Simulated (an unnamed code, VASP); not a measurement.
# Si62P in VASP and in the unnamed code

```xyz
63
Lattice="10.8600 0.0000 0.0000 0.0000 10.8600 0.0000 0.0000 0.0000 10.8600" Properties=species:S:1:pos:R:3 pbc="T T T"
Si    5.4202    0.0910   -0.0060
Si    8.0637    2.6942    0.0181
Si    9.4682    4.0392    1.3672
Si    9.5036    1.0641    3.8506
Si   -0.0305    0.0223    0.0640
Si    1.3979    1.3850    1.3266
Si    2.7396    2.7493   -0.0370
Si    4.0611    4.1227    1.3343
Si    5.4394    5.4714   -0.0113
Si    6.8124    6.8238    1.3602
Si    8.1901    8.2930    0.1560
Si    9.5053    9.7206    1.6467
Si    2.7105   -0.0008    2.7132
Si    4.0925    1.3564    4.0275
Si    5.4216    2.7182    2.6211
Si    6.8191    4.0057    4.0253
Si    8.1459    5.4344    2.7130
Si    9.5206    6.7739    4.0730
Si    5.4169    0.0052    5.4253
Si    6.8123    1.3508    6.7483
Si    8.1899    2.5560    5.2801
Si    9.4835    4.0097    6.7441
Si    8.1460   -0.0012    8.1379
Si    9.4681    1.3453    9.5326
Si   -0.0301    5.4229    0.0105
Si    1.3372    6.7979    1.3565
Si    2.7284    8.1558    0.0124
Si    4.0920    9.5444    1.3562
Si   -0.0304    2.6469    2.6897
Si    1.3229    4.0226    4.0821
Si    2.6680    5.4171    2.7180
Si    4.0877    6.7436    4.0697
Si    5.4174    8.1465    2.7066
Si    6.7058    9.3765    4.1955
Si    0.0136   -0.0467    5.3965
Si    1.3374    1.3552    6.7744
Si    2.7284    2.6993    5.4162
Si    4.0742    4.0789    6.7692
Si    5.4650    5.3904    5.4037
Si    6.7863    6.7748    6.7971
Si    8.1799    8.1152    5.4566
Si    9.5207    9.4986    6.7982
Si    2.6677   -0.0066    8.1552
Si    4.0607    1.3783    9.4492
Si    5.4397    2.7231    8.1006
Si    6.7634    4.0710    9.5011
Si    8.1300    5.4203    8.1519
Si    9.4832    6.8281    9.5621
Si    0.0141    8.1751    2.7589
Si    1.4316    9.4577    4.1144
Si   -0.0085    5.4022    5.4360
Si    1.3547    6.7773    6.7938
Si    2.7802    8.1057    5.4665
Si    4.0879    9.5022    6.8288
Si   -0.0296    2.7016    8.1494
Si    1.3379    4.0781    9.4943
Si    2.7100    5.4303    8.1419
Si    4.0746    6.8034    9.4929
Si    5.4654    8.1686    8.1816
Si    6.8186    9.5473    9.5666
Si   -0.0084    8.1352    8.1691
Si    1.3227    9.4891    9.5490
P     6.7579    1.3586    1.3530
```

Alike in both runs: functional LDA; k mesh 1 × 1 × 1; occupations gaussian, width 0.02 eV; collinear spin.

The unnamed code relaxed the structure, and its values are those at the end. VASP's run is a single point on that final structure, the one shown.

```csv
,VASP,unnamed code
version,VASP 6.6.1,unnamed code
potentials or method,"VASP PAW LDA potentials, release 64 (Si, P)","scalar-relativistic, plane waves, PAW"
plane-wave cutoff (eV),520,420
valence electrons in the cell,253,253
```

The unnamed code gave:

* rms of the force components (eV/Å): 0.002
* net moment per atom (μB): 0.02

**Question.** Estimate VASP's values.

**Answer.** rms of the force components (eV/Å): 0.004; net moment per atom (μB): 0.02.

The unnamed code warns that its potentials were made for another functional, while VASP's fit it. LDA's correlation is that of Perdew and Zunger in VASP and of Perdew and Wang (1992) in the unnamed code.

Run times:

- unnamed code: 173 s of wall time on 4 threads of an Arm Neoverse V2, started by `dft run input.yaml --threads 4 --pin off --max-ram 10240MiB --backend cpu --events-out ev --progress --plain --runs-dir out`.

Each run was timed once on a host shared with other jobs, which can slow it. The unnamed code's time covers its whole relaxation, of 13 steps. The unnamed code was a development build.
